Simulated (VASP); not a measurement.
# Si4Ni2Cl in VASP: a series of runs, part 2 of 3

VASP 6.6.1. The steps go on from the part before.

### Step 3. Single point, PBE+D3(BJ)

File INCAR:

```
ALGO     = Normal         # electronic algorithm
DIPOL    = 0.5 0.5 0.322
EDIFF    = 1E-6           # SCF threshold, eV
ENCUT    = 520            # plane-wave cutoff, eV
GGA      = PE             # functional
IDIPOL   = 3            
ISIF     = 2              # what is computed and relaxed
ISMEAR   = 0              # smearing method
IVDW     = 12             # dispersion correction
LASPH    = T              # aspherical terms in the spheres
LCHARG   = F              # write CHGCAR
LDIPOL   = T            
LREAL    = F              # projectors in reciprocal space
LWAVE    = F              # write WAVECAR
NBANDS   = 30             # bands
NELM     = 80             # most SCF steps
PREC     = Accurate       # precision mode
SIGMA    = 0.1            # smearing width, eV
```

File KPOINTS:

```
k-points
0
Gamma
  9 9 1
```

File POSCAR:

```
Si4Ni2Cl
1.0
    3.8050033500      0.0000000000      0.0000000000
   -1.9025016750      3.2952295626      0.0000000000
    0.0000000000      0.0000000000     21.9577179380
Si Ni Cl
4 2 1
Direct
    0.0000000000      0.0000000000      0.1821682932
    0.3333333333      0.6666666667      0.2529127174
    0.6666666667      0.3333333333      0.3239192436
    0.0000000000      0.0000000000      0.3897362177
    0.6666666667      0.3333333333      0.2175405053
    0.3333333333      0.6666666667      0.3579573843
    0.3333333333      0.6666666667      0.5309166449
```

Potentials or basis: VASP PAW PBE potentials, release 64 (Si, Ni, Cl).

The run is started by

```console
$ cat potpaw_PBE.64/Si/POTCAR potpaw_PBE.64/Ni/POTCAR potpaw_PBE.64/Cl/POTCAR > POTCAR
$ mpirun -np 1 vasp_std > vasp.out
```

OUTCAR:

```text
EDIFF = 1E-6
   ENCUT = 520
   GGA = PE
   ISIF = 2
   ISMEAR = 0
   IVDW = 12
   LASPH = T
   LREAL = F
   NELM = 80
   PREC = Accurate
 IVDW          = 12

 ion  position               nearest neighbor table
   1  0.000  0.000  0.182-   5 2.33   5 2.33   5 2.33   2 2.69   2 2.69   2 2.69
   2  0.333  0.667  0.253-   6 2.31   5 2.33   5 2.33   5 2.33   1 2.69   1 2.69   1 2.69   3 2.69
                             3 2.69   3 2.69
   3  0.667  0.333  0.324-   6 2.32   6 2.32   6 2.32   5 2.34   4 2.63   4 2.63   4 2.63   2 2.69
                             2 2.69   2 2.69
   4  0.000  0.000  0.390-   6 2.30   6 2.30   6 2.30   3 2.63   3 2.63   3 2.63
   5  0.667  0.333  0.218-   2 2.33   1 2.33   2 2.33   1 2.33   1 2.33   2 2.33   3 2.34
   6  0.333  0.667  0.358-   4 2.30   4 2.30   4 2.30   2 2.31   3 2.32   3 2.32   3 2.32
   7  0.333  0.667  0.531-

  LATTYP: Found a hexagonal cell.
 ALAT       =     3.8050033500
 C/A-ratio  =     5.7707486481

  Lattice vectors:

 A1 = (   3.8050033500,   0.0000000000,   0.0000000000)
 A2 = (  -1.9025016750,   3.2952295626,   0.0000000000)
 A3 = (   0.0000000000,   0.0000000000,  21.9577179380)

Analysis of symmetry for initial positions (statically):
=====================================================================
 Subroutine PRICEL returns:
 Original cell was already a primitive cell.

 Routine SETGRP: Setting up the symmetry group for a
 hexagonal supercell.

 Subroutine GETGRP returns: Found  6 space group operations
 (whereof  6 operations were pure point group operations)
 out of a pool of 24 trial point group operations.

The static configuration has the point symmetry C_3v.

Analysis of symmetry for dynamics (positions and initial velocities):
=====================================================================
 Subroutine PRICEL returns:
 Original cell was already a primitive cell.

 Routine SETGRP: Setting up the symmetry group for a
 hexagonal supercell.

 Subroutine GETGRP returns: Found  6 space group operations
 (whereof  6 operations were pure point group operations)
 out of a pool of 24 trial point group operations.
[... 130 lines left out ...]
 Gauss-broadening in eV      SIGMA  =   0.10
  energy-cutoff  :      520.00
  volume of cell :      275.31
 maximum number of plane-waves:      7453
   NGX = 15   NGY = 15   NGZ = 81

 dipolmoment           0.000000      0.000000     -0.008402 electrons x Angstroem

 number of electron      43.0000007 magnetization

 dipolmoment           0.000000      0.000000      0.274902 electrons x Angstroem

 Free energy of the ion-electron system (eV)
  ---------------------------------------------------
  ext. energy  EPLUGINS =         0.00000000
  ---------------------------------------------------
  free energy    TOTEN  =       -34.11445630 eV

  energy without entropy =      -34.08206630  energy(sigma->0) =      -34.09826130

 E-fermi :  -0.9948     XC(G=0):  -5.0616

 val. band max:       -1.0129855667   @ k =   0.1111   0.0000   0.0000
 cond. band min:      -0.9753985467   @ k =   0.2222  -0.0000   0.0000
 fundamental gap:      0.0375870200
 Fermi energy:        -0.9947708971

 k-point     1 :       0.0000    0.0000    0.0000
  band No.  band energies     occupation
      1     -13.9862      2.00000
      2     -13.6524      2.00000
      3     -11.9714      2.00000
      4      -8.5626      2.00000
      5      -5.7073      2.00000
      6      -5.7073      2.00000
[... 385 lines left out ...]
     29       4.6870      0.00000
     30       5.2829      0.00000

------------------------ aborting loop because EDIFF is reached ----------------------------------------

 vacuum level on the upper side and lower side of the slab       (xc-potential included)         1.724        -2.128

 Edisp (eV)   -2.00891

 E8    (eV) :    -0.8671

  FORCE on cell =-STRESS in cart. coord.  units (eV):
  Direction    XX          YY          ZZ          XY          YZ          ZX
  --------------------------------------------------------------------------------------
  -------------------------------------------------------------------------------------
  Total      -2.97998    -2.97998    -2.66374     0.00000     0.00000     0.00000
  in kB     -17.34188   -17.34188   -15.50155     0.00000     0.00000     0.00000
  external pressure =      -16.73 kB  Pullay stress =        0.00 kB

 VOLUME and BASIS-vectors are now :
 -----------------------------------------------------------------------------
  energy-cutoff  :      520.00
  volume of cell :      275.31
      direct lattice vectors                 reciprocal lattice vectors
     3.805003350  0.000000000  0.000000000     0.262811858  0.151734497  0.000000000
    -1.902501675  3.295229563  0.000000000     0.000000000  0.303468994  0.000000000
     0.000000000  0.000000000 21.957717938     0.000000000  0.000000000  0.045542073

 POSITION                                       TOTAL-FORCE (eV/Angst)
 -----------------------------------------------------------------------------------
      0.00000      0.00000      4.00000         0.000000      0.000000      0.642612
     -0.00000      2.19682      5.55339         0.000000     -0.000000     -0.492589
      1.90250      1.09841      7.11253         0.000000     -0.000000      0.138712
      0.00000      0.00000      8.55772         0.000000     -0.000000      0.705902
      1.90250      1.09841      4.77669        -0.000000      0.000000     -0.224867
     -0.00000      2.19682      7.85993         0.000000     -0.000000     -0.139454
     -0.00000      2.19682     11.65772         0.000000     -0.000000     -0.630315
 -----------------------------------------------------------------------------------
    total drift:                                0.000001     -0.000000      0.001267

  FREE ENERGIE OF THE ION-ELECTRON SYSTEM (eV)
  ---------------------------------------------------
  free  energy   TOTEN  =       -36.1233623265 eV

  energy  without entropy=      -36.0909723310  energy(sigma->0) =      -36.10716733

 vacuum level on the upper side and lower side of the slab         7.283         3.334
```

OSZICAR:

```text
N       E                     dE             d eps       ncg     rms          rms(c)
DAV:   1     0.279444684121E+03    0.27944E+03   -0.16334E+04   720   0.118E+03
DAV:   2    -0.588087761768E+01   -0.28533E+03   -0.27464E+03   894   0.271E+02
DAV:   3    -0.387163490392E+02   -0.32835E+02   -0.31995E+02   954   0.980E+01
[... 25 lines left out ...]
DAV:  29    -0.341144467703E+02   -0.69743E-05   -0.14655E-06   608   0.801E-03    0.445E-03
DAV:  30    -0.341144507359E+02   -0.39656E-05   -0.61955E-07   584   0.347E-03    0.223E-03
DAV:  31    -0.341144537408E+02   -0.30049E-05   -0.32179E-07   578   0.392E-03    0.755E-04
DAV:  32    -0.341144554420E+02   -0.17012E-05   -0.12269E-07   548   0.173E-03    0.861E-04
DAV:  33    -0.341144562973E+02   -0.85533E-06   -0.96402E-08   512   0.163E-03
   1 F= -.36123362E+02 E0= -.36107167E+02  d E =-.323900E-01
```

Run time: 3.9 min. Hardware: 1 thread of Intel Xeon 6975P-C (Granite Rapids), shared host; peak memory 0.36 GiB.

What came out:

| Item | Value |
| --- | --- |
| Free energy | -36.1234 eV |
| Largest force | 0.706 eV/Å |
| Band gap on the k mesh | zero (an odd number of electrons rules out a gap without spin polarisation) |
| Dispersion energy per atom | -0.287 eV |

Forces in eV/Å, atoms in the order of the input:
```
Si   0.000  0.000  0.643
Si   0.000  0.000 -0.493
Si   0.000  0.000  0.139
Si   0.000  0.000  0.706
Ni   0.000  0.000 -0.225
Ni   0.000  0.000 -0.139
Cl   0.000  0.000 -0.630
```

Caveat: an odd number of electrons without spin polarisation forces a metal; a magnetic or distorted state may lie lower. Spin polarisation is off, so any magnetic state and its effect on volume and gap are missing.

(Continued in part 3 of 3.)

The gap in the log of VASP goes by the Fermi energy; the results here count the filled bands.